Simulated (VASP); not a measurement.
# GaSi2P (an interface model) in VASP: notebook, part 2 of 2

VASP 6.6.1.

### 3 Single point, PBEsol

INCAR reads:

```
PREC = Accurate
ENCUT = 400
EDIFF = 1E-6
ISMEAR = -1
SIGMA = 0.05
LREAL = False
LASPH = True
NELM = 120
ALGO = Normal
ISIF = 2
LWAVE = False
LCHARG = False
GGA = PS
NBANDS = 51
GGA_COMPAT = False
```

KPOINTS reads:

```
regular mesh
0
Gamma
  4 3 1
```

POSCAR reads:

```
GaSi2P
1.0
    2.7192440000     -2.7192440000      0.0000000000
    0.0000000000      0.0000000000      5.4384880000
   -8.1502530000     -8.1502530000      0.0000000000
Ga Si P
3 6 3
Direct
    0.0006850000      0.9830710000      0.6671210000
    0.5045450000      0.5004890000      0.5033670000
    0.5159610000      0.4914230000      0.8315550000
    0.9922820000      0.9975380000      0.9946880000
    0.0014430000      0.9964720000      0.3348160000
    0.0167720000      0.2603010000      0.1671870000
    0.4976830000      0.7588910000      0.3273020000
    0.5200380000      0.5037240000      0.1697480000
    0.5134720000      0.7530380000      0.0018760000
    0.9894410000      0.2431150000      0.4999840000
    0.9923320000      0.2470140000      0.8318870000
    0.4868930000      0.7617030000      0.6706490000
```

Potentials or basis: VASP PAW PBE potentials, release 64 (Ga_d, Si, P).

Run with:

```
$ cat potpaw_PBE.64/Ga_d/POTCAR potpaw_PBE.64/Si/POTCAR potpaw_PBE.64/P/POTCAR > POTCAR
$ mpirun -np 1 vasp_std > vasp.out
```

OUTCAR:

```text
PREC = Accurate
   ENCUT = 400
   EDIFF = 1E-6
   ISMEAR = -1
   LREAL = False
   LASPH = True
   NELM = 120
   ISIF = 2
   GGA = PS

 ion  position               nearest neighbor table
   1  0.001  0.983  0.667-  12 2.22  12 2.31  11 2.38  10 2.39
   2  0.505  0.500  0.503-  10 2.33  12 2.40  10 2.43   7 2.47
   3  0.516  0.491  0.832-  11 2.26  12 2.37  11 2.41   9 2.42
   4  0.992  0.998  0.995-   9 2.27  11 2.32   9 2.41   6 2.45
   5  0.001  0.996  0.335-   7 2.31  10 2.33   7 2.33   6 2.41
   6  0.017  0.260  0.167-   8 2.32   8 2.35   5 2.41   4 2.45
   7  0.498  0.759  0.327-   8 2.29   5 2.31   5 2.33   2 2.47
   8  0.520  0.504  0.170-   7 2.29   6 2.32   6 2.35   9 2.36
   9  0.513  0.753  0.002-   4 2.27   8 2.36   4 2.41   3 2.42
  10  0.989  0.243  0.500-   5 2.33   2 2.33   1 2.39   2 2.43
  11  0.992  0.247  0.832-   3 2.26   4 2.32   1 2.38   3 2.41
  12  0.487  0.762  0.671-   1 2.22   1 2.31   3 2.37   2 2.40

  LATTYP: Found a simple orthorhombic cell.
 ALAT       =     3.8455917442
 B/A-ratio  =     1.4142135624
 C/A-ratio  =     2.9972496032

  Lattice vectors:

 A1 = (   2.7192440000,  -2.7192440000,   0.0000000000)
 A2 = (   0.0000000000,   0.0000000000,   5.4384880000)
 A3 = (  -8.1502530000,  -8.1502530000,   0.0000000000)

Analysis of symmetry for initial positions (statically):
=====================================================================
 Subroutine PRICEL returns:
 Original cell was already a primitive cell.

 Routine SETGRP: Setting up the symmetry group for a
 simple orthorhombic supercell.

 Subroutine GETGRP returns: Found  1 space group operations
 (whereof  1 operations were pure point group operations)
 out of a pool of  8 trial point group operations.

The static configuration has the point symmetry C_1 .

Analysis of symmetry for dynamics (positions and initial velocities):
[... 142 lines left out ...]
   LEPSILON=     F    determine dielectric tensor
   LRPA    =     F    only Hartree local field effects (RPA)
 non-spin polarized calculation
  energy-cutoff  :      400.00
  volume of cell :      241.06
 maximum number of plane-waves:      4408
 NGX is ok and might be reduce to    28
   NGX = 13   NGY = 17   NGZ = 37

 number of electron      78.0000000 magnetization

 Free energy of the ion-electron system (eV)
  ---------------------------------------------------
  ext. energy  EPLUGINS =         0.00000000
  ---------------------------------------------------
  free energy    TOTEN  =       -62.73021988 eV

  energy without entropy =      -62.72859495  energy(sigma->0) =      -62.72940741

 E-fermi :   5.8678     XC(G=0):  -9.7899

 val. band max:        5.6686874113   @ k =   0.0000   0.0000   0.0000
 cond. band min:       6.0705419237   @ k =   0.0000   0.0000   0.0000
 fundamental gap:      0.4018545124
 Fermi energy:         5.8677661883

 k-point     1 :       0.0000    0.0000    0.0000
  band No.  band energies     occupation
      1      -9.7277      2.00000
      2      -9.6422      2.00000
      3      -9.6366      2.00000
      4      -9.5584      2.00000
      5      -9.5169      2.00000
      6      -9.4246      2.00000
[... 367 lines left out ...]
     50       9.5641      0.00000
     51       9.7157      0.00000

------------------------ aborting loop because EDIFF is reached ----------------------------------------

  FORCE on cell =-STRESS in cart. coord.  units (eV):
  Direction    XX          YY          ZZ          XY          YZ          ZX
  --------------------------------------------------------------------------------------
  -------------------------------------------------------------------------------------
  Total        2.1750136      2.1034400     -1.5880464     -1.6787548      0.7200010     -1.2505726
  in kB       14.4558993     13.9801966    -10.5547108    -11.1575902      4.7853781     -8.3117417
  external PRESSURE =       5.9604617 kB  Pullay stress =       0.0000000 kB

 VOLUME and BASIS-vectors are now :
 -----------------------------------------------------------------------------
  energy-cutoff  :      400.00
  volume of cell :      241.06
      direct lattice vectors                 reciprocal lattice vectors
     2.719244000 -2.719244000  0.000000000     0.183874636 -0.183874636  0.000000000
     0.000000000  0.000000000  5.438488000     0.000000000  0.000000000  0.183874636
    -8.150253000 -8.150253000  0.000000000    -0.061347789 -0.061347789  0.000000000

 POSITION                                       TOTAL-FORCE (eV/Angst)
 -----------------------------------------------------------------------------------
     -5.43534     -5.43907      5.34642        -0.464359      0.587708      1.054375
     -2.73059     -5.47455      2.72190         0.033593      0.768998      0.400423
     -5.37436     -8.18041      2.67260        -1.005963      0.282031      0.710798
     -5.40870    -10.80522      5.42510         0.274823     -1.095668      0.772076
     -2.72491     -2.73276      5.41930         0.004729      0.352198      0.892950
     -1.31701     -1.40822      1.41564         0.161125      0.104687     -0.586388
     -1.31427     -4.02092      4.12722        -0.712835     -1.067139     -0.366108
      0.03062     -2.79760      2.73950         0.299759      0.608174      0.261961
      1.38097     -1.41155      4.09539        -0.418845      0.917397     -0.418973
     -1.38446     -6.76553      1.32218         0.341423     -0.490157     -0.380556
     -4.08170     -9.47848      1.34338         0.716400     -0.576364     -0.750982
     -4.14198     -6.78994      4.14251         0.770149     -0.391865     -1.589574
 -----------------------------------------------------------------------------------
    total drift:                               -0.001151      0.000485      0.001160

  FREE ENERGIE OF THE ION-ELECTRON SYSTEM (eV)
  ---------------------------------------------------
  free  energy   TOTEN  =       -62.7302198754 eV

  energy  without entropy=      -62.7285949544  energy(sigma->0) =      -62.72940741
```

Run time: 72 s. Hardware: 1 thread of Intel Xeon (Emerald Rapids), shared host; peak memory 0.28 GiB.

Results:

- Free energy: -62.7302 eV
- Pressure: 0.6 GPa
- Largest force: 1.809 eV/Å
- Band gap on the k mesh: 0.40 eV

Forces in eV/Å, atoms in the order of the input:
```
Ga  -0.464  0.588  1.054
Ga   0.034  0.769  0.400
Ga  -1.006  0.282  0.711
Si   0.275 -1.096  0.772
Si   0.005  0.352  0.893
Si   0.161  0.105 -0.586
Si  -0.713 -1.067 -0.366
Si   0.300  0.608  0.262
Si  -0.419  0.917 -0.419
P    0.341 -0.490 -0.381
P    0.716 -0.576 -0.751
P    0.770 -0.392 -1.590
```

Stress tensor (GPa, compression positive):
```
 1.45 -1.12 -0.83
-1.12  1.40  0.48
-0.83  0.48 -1.06
```

Caveat: the k points lie up to 0.55 Å⁻¹ apart; semilocal functionals underestimate gaps, and a narrow one can read as zero; the PAW data sets were made with another functional, which shifts forces and pressure a little.
